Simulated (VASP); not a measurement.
A run of VASP 6.6.1 is set up as follows.

Contents of INCAR:

```
SYSTEM = ZnNi3
PREC = Accurate
ENCUT = 600
EDIFF = 1E-6
ISMEAR = -1
SIGMA = 0.05
LREAL = .False.
LASPH = .True.
NELM = 200
ALGO = Normal
ISIF = 2
LWAVE = .False.
LCHARG = .False.
ISPIN = 2
MAGMOM = 0 1.5 1.5 1.5
LORBIT = 11
LMAXMIX = 4
GGA = PS
NBANDS = 33
GGA_COMPAT = .False.
```

File KPOINTS:

```
Automatic mesh
0
Gamma
  7 7 7
  0 0 0
```

Contents of POSCAR:

```
ZnNi3
1.0
    3.5314670000      0.0000000000      0.0000000000
    0.0000000000      3.5314670000      0.0000000000
    0.0000000000      0.0000000000      3.5314670000
Zn Ni
1 3
Direct
    0.0000000000      0.0000000000      0.0000000000
    0.0000000000      0.5000000000      0.5000000000
    0.5000000000      0.0000000000      0.5000000000
    0.5000000000      0.5000000000      0.0000000000
```

Potentials or basis: VASP PAW PBE potentials, release 64 (Zn, Ni).

Command:

```console
$ cat potpaw_PBE.64/Zn/POTCAR potpaw_PBE.64/Ni/POTCAR > POTCAR
$ mpirun -np 1 vasp_std > vasp.out
```

Q: Estimate the net moment.

A: 1.23 μB per cell.

Q: What does it give for the pressure?

A: -1.4 GPa.

Q: What does it give for the site moments?

A: Zn -0.01; Ni +0.42 μB.

Caveat: the PAW data sets were made with another functional, which shifts forces and pressure a little.

The PBEsol single point behind this (4 atoms in its input) took 79 s (wall time) on one MPI rank of Intel Xeon 8481C. The host was shared with other jobs.
